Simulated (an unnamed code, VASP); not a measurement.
AlAu2: VASP beside the unnamed code

```
Al Au
1.0
    -1.62395    1.62395    4.48130
     1.62395   -1.62395    4.48130
     1.62395    1.62395   -4.48130
Al Au
1 2
Direct
  0.00000 0.00000 0.00000
  0.63972 0.63972 0.00000
  0.36028 0.36028 0.00000
```

Alike in both runs: task single point; functional LDA; k mesh 16 × 16 × 16; occupations gaussian, width 0.15 eV; no spin polarisation.

|  | VASP | unnamed code |
| --- | --- | --- |
| version | VASP 6.6.1 | unnamed code |
| potentials or method | VASP PAW LDA potentials, release 64 (Al, Au) | scalar-relativistic, plane waves, PAW |
| plane-wave cutoff (eV) | 520 | 420 |
| valence electrons in the cell | 25 | 41 |

```tsv
	VASP	unnamed code	unnamed code less VASP
gap on the k mesh at the Fermi level (eV)	none	none	-
pressure (GPa)	6.3	5.9	-0.41
traceless stress, the component that is largest in VASP (GPa)	8.09	8.00	-0.087
rms of the force components (eV/Å)	1.521	1.502	-0.0188
```

LDA's correlation is that of Perdew and Zunger in VASP and of Perdew and Wang (1992) in the unnamed code. Atom by atom the forces differ by 0.019 eV/Å (rms over components). A gap of «none» marks a metal or a gap that the smearing closes. VASP's potentials hold 25 valence electrons a cell and the unnamed code's 41, so a difference there can come from the potentials and not from the codes.

Neither program's run includes spin-orbit coupling.

How long it took:

- unnamed code: 9 s of wall time on 2 threads of an Arm Neoverse V1, started by `dft run input.yaml --threads 2 --pin off --max-ram 4096MiB --backend cpu --events-out ev --progress --plain --runs-dir out`.

Each run was timed once on a shared host, so it is rough. A time includes anything else that the run computed. The unnamed code was a development build. These times show the scale of the cost.
